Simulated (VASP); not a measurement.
Wanted: the native input for a VASP 6.6.1 run.

| Property | Result |
| --- | --- |
| Task | relaxation of shape and atoms at fixed volume |
| Functional | PBE |
| Potentials or basis | VASP PAW PBE potentials, release 64 (Cd, Se) |
| Cutoff | 500 eV |
| k mesh | 8 × 8 × 4 |
| Occupations | gaussian, width 0.1 eV |
| Spin | no spin polarisation |
| Dipole correction | no |
| Further INCAR settings | ALGO = Normal; EDIFF = 1e-07; IBRION = 2; EDIFFG = -0.01; NSW = 50; ISIF = 4 |

The structure of Cd4Se lies in POSCAR:

```
Cd4Se
1.0
    4.0952448316      0.0000000000      0.0000000000
    0.0000000000      4.0952448316      0.0000000000
    0.0000000000      0.0000000000      7.6504944805
Cd Se
4 1
Direct
    0.5000000000      0.0000000000      0.7829769600
    0.0000000000      0.5000000000      0.2170230400
    0.0000000000      0.0000000000      0.5000000000
    0.5000000000      0.5000000000      0.5000000000
    0.0000000000      0.0000000000      0.0000000000
```

The input as run:

INCAR

```
SYSTEM = Cd4Se
ALGO     = Normal         ! electronic algorithm
EDIFF    = 1E-7           ! SCF threshold, eV
EDIFFG   = -0.01          ! ionic threshold
ENCUT    = 500            ! plane-wave cutoff, eV
GGA      = PE             ! functional
GGA_COMPAT= .False.      
IBRION   = 2              ! ionic algorithm
ISIF     = 4              ! what is computed and relaxed
ISMEAR   = 0              ! smearing method
LASPH    = .True.         ! aspherical terms in the spheres
LCHARG   = .False.        ! write CHGCAR
LREAL    = .False.        ! projectors in reciprocal space
LWAVE    = .False.        ! write WAVECAR
NELM     = 120            ! most SCF steps
NELMIN   = 4            
NSW      = 50             ! ionic steps
PREC     = Accurate       ! precision mode
SIGMA    = 0.1            ! smearing width, eV
```

KPOINTS

```
k-points
0
Gamma
  8 8 4
  0 0 0
```

Potentials or basis: VASP PAW PBE potentials, release 64 (Cd, Se).

Launch:

```bash
$ cat potpaw_PBE.64/Cd/POTCAR potpaw_PBE.64/Se/POTCAR > POTCAR
$ mpirun -np 1 vasp_std > vasp.out
```

Results of the run:

```yaml
Energy_gained_by_relaxing: 0.1 meV/atom
Ionic_steps: 4
Pressure_after_relaxing: 4.5 GPa
Largest_force_after_relaxing: 0.003 eV/Å
Band_gap_on_the_k_mesh: zero (bands 27 and 28 overlap by 3.20 eV)
```

Wall time 8.3 min on 1 thread of AMD EPYC 9755 128-Core Processor, on a shared host, peak memory 0.27 GiB.
